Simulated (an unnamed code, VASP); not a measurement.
# One calculation of TiO2, two programs

```
CELL_PARAMETERS angstrom
-1.79631 1.79631 5.52059
1.79631 -1.79631 5.52059
1.79631 1.79631 -5.52059
ATOMIC_POSITIONS crystal
Ti 0.00000 0.00000 0.00000
Ti 0.75000 0.25000 0.50000
O 0.19504 0.19504 0.00000
O 0.94504 0.44504 0.50000
O 0.55496 0.05496 0.50000
O 0.80496 0.80496 0.00000
```

Alike in both runs: task single point; functional PBE; k mesh 8 × 8 × 8; occupations gaussian, width 0.05 eV; no spin polarisation; Hubbard terms Ti d U = 4.0 eV.

|  | VASP | unnamed code |
| --- | --- | --- |
| version | VASP 6.6.1 | unnamed code |
| potentials or method | VASP PAW PBE potentials, release 64 (Ti_sv, O) | scalar-relativistic, plane waves, PAW |
| plane-wave cutoff (eV) | 600 | 520 |
| valence electrons in the cell | 48 | 48 |

```tsv
	VASP	unnamed code	unnamed code less VASP
gap on the k mesh at the Fermi level (eV)	3.07	2.98	-0.091
least direct gap on the mesh (eV)	3.32	3.31	-0.009
pressure (GPa)	9.3	4.8	-4.47
traceless stress, the component that is largest in VASP (GPa)	-14.31	-12.19	+2.117
rms of the force components (eV/Å)	0.068	0.046	-0.0227
```

The programs project onto different local orbitals, so the same U acts differently, and such runs can settle in different states. Atom by atom the forces differ by 0.023 eV/Å (rms over components).

Cost of the runs:

- unnamed code: 26 s of wall time on 2 threads of an Intel Xeon at 2.5 GHz (Skylake/Cascade Lake), started by `dft run input.yaml --threads 2 --pin off --max-ram 4096MiB --backend cpu --events-out ev --progress --plain --runs-dir out`.

Each time is that of a single run on a host shared with other jobs, which can slow it. A run may also have computed things that aren't shown. The unnamed code was a development build.
